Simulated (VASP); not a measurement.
Sn32O64F (a cell with a defect), 97 atoms in the cell. The cell holds a defect, 97 atoms: a = 11.626 Å, b = 11.626 Å, c = 13.654 Å, α = 54.04°, β = 54.04°, γ = 71.92°. 

- Program: VASP 6.6.1
- Task: single point
- Functional: PBE
- Potentials or basis: VASP PAW PBE potentials, release 64 (Sn_d, O, F)
- Cutoff: 520 eV
- k mesh: 1 × 1 × 1
- Occupations: fermi-dirac, width 0.01 eV
- Spin: collinear spin
- Fixed moment: 1 μB
- Dipole correction: no
- Further INCAR settings: LREAL = Auto; ALGO = Normal; EDIFF = 1e-06; NBANDS = 478

Potentials or basis: VASP PAW PBE potentials, release 64 (Sn_d, O, F).

Command:

```console
$ cat potpaw_PBE.64/Sn_d/POTCAR potpaw_PBE.64/O/POTCAR potpaw_PBE.64/F/POTCAR > POTCAR
$ mpirun -np 1 vasp_gam > vasp.out
```

Hardware: 1 × NVIDIA H100 80GB with 1 thread of AMD EPYC 7R13 Processor (Zen 3), with other jobs on the host.

Problem. How long does it take, and how much memory?

Solution. Run time: 6 min on 1 × NVIDIA H100 80GB with 1 thread of AMD EPYC 7R13 Processor (Zen 3) (shared host), peak memory 2.5 GiB. Counts: scf iterations 18, k points 1.
